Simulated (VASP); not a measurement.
Crystal: Zn3O.

```xyz
8
Lattice="4.6899 0.0000 0.0000 0.0000 4.6899 0.0000 0.0000 0.0000 4.6899" Properties=species:S:1:pos:R:3 pbc="T T T"
Zn    0.0000    2.3450    1.1725
Zn    0.0000    2.3450    3.5174
Zn    1.1725    0.0000    2.3450
Zn    3.5174    0.0000    2.3450
Zn    2.3450    3.5174    0.0000
Zn    2.3450    1.1725    0.0000
O     0.0000    0.0000    0.0000
O     2.3450    2.3450    2.3450
```

| Quantity | Value |
| --- | --- |
| Program | VASP 6.6.1 |
| Task | relaxation of cell and atoms |
| Functional | PBE |
| Potentials or basis | VASP PAW PBE potentials, release 64 (Zn, O) |
| Cutoff | 600 eV |
| k mesh | 4 × 4 × 4 |
| Occupations | gaussian, width 0.1 eV |
| Spin | no spin polarisation |

At the start: pressure 6.2 GPa; volume 12.89 Å³/atom.

**Question.** Where does the relaxation end?

**Answer.** Over 3 steps the energy falls by 15.3 meV/atom and the volume is 13.73 Å³/atom (+6.5 %); space group Pm-3n (No. 223, to 0.1 Å) before and after.

The path:
| step | energy change (eV) | largest force (eV/Å) | pressure (GPa) | volume (Å³) |
| --- | --- | --- | --- | --- |
| 1 | 0.0000 | 0.0000 | 6.18 | 103.16 |
| 2 | -0.1204 | 0.0000 | -0.64 | 110.76 |
| 3 | -0.1220 | 0.0000 | 0.01 | 109.88 |

Final structure:
```
Zn O
1.0
     4.78964    0.00000    0.00000
     0.00000    4.78964    0.00000
     0.00000    0.00000    4.78964
Zn O
6 2
Cartesian
  0.0000 2.3948 1.1974
  0.0000 2.3948 3.5922
  1.1974 0.0000 2.3948
  3.5922 0.0000 2.3948
  2.3948 3.5922 0.0000
  2.3948 1.1974 0.0000
  0.0000 0.0000 0.0000
  2.3948 2.3948 2.3948
```

The PBE cell relaxation behind this (8 atoms in its input) took 4.8 min of wall time on one MPI rank of virtual AMD Turin. Launch command: `mpirun -np 1 vasp_std > vasp.out`. The host was shared, so the time is rough.
